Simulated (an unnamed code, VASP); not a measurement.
## Two plane-wave programs on TlH2

```
Tl H
1.0
     3.56251    0.00000    0.00000
    -1.78126    3.08523    0.00000
     0.00000    0.00000    4.39276
Tl H
1 2
Cartesian
  0.0000 0.0000 0.0000
  0.0000 2.0568 0.9320
  1.7813 1.0284 3.4608
```

Change from the starting cell: species swapped into the SnSe2 type (P-3m1, No. 164).

Alike in both runs: task relaxation of cell and atoms; functional PBE; k mesh 18 × 18 × 10; occupations gaussian, width 0.1 eV; no spin polarisation.

|  | VASP | unnamed code |
| --- | --- | --- |
| version | VASP 6.6.1 | unnamed code |
| potentials or method | VASP PAW PBE potentials, release 64 (Tl_d, H) | scalar-relativistic, plane waves, PAW |
| plane-wave cutoff (eV) | 600 | 420 |
| valence electrons in the cell | 15 | 15 |

|  | VASP | unnamed code | unnamed code less VASP |
| --- | --- | --- | --- |
| gap on the k mesh at the Fermi level, each at its own relaxed structure (eV) | none | none | - |
| relaxed volume (Å³/atom) | 15.95 | 15.83 | -0.119 |
| relaxed length of the cell vector where the two differ most in proportion (Å) | 4.349 | 4.314 | -0.0352 |

A gap of «none» marks a metal or a gap that the smearing closes.

Spin-orbit coupling is off throughout.

Time and hardware:

|  | VASP | unnamed code |
| --- | --- | --- |
| wall time | not given | 71 s |
| run on | 1 core | 1 thread |
| processor | Intel Xeon 6975P-C (Granite Rapids) | Arm Neoverse V1 |
| launch command | `mpirun -np 1 vasp_std > vasp.out` | `dft run input.yaml --threads 1 --pin off --max-ram 2048MiB --backend cpu --events-out ev --progress --plain --runs-dir out` |

Each time is that of a single run on a shared host, so it is rough. The unnamed code's time covers its whole relaxation, of 6 steps. The unnamed code was a development build. These times show the scale of the cost.
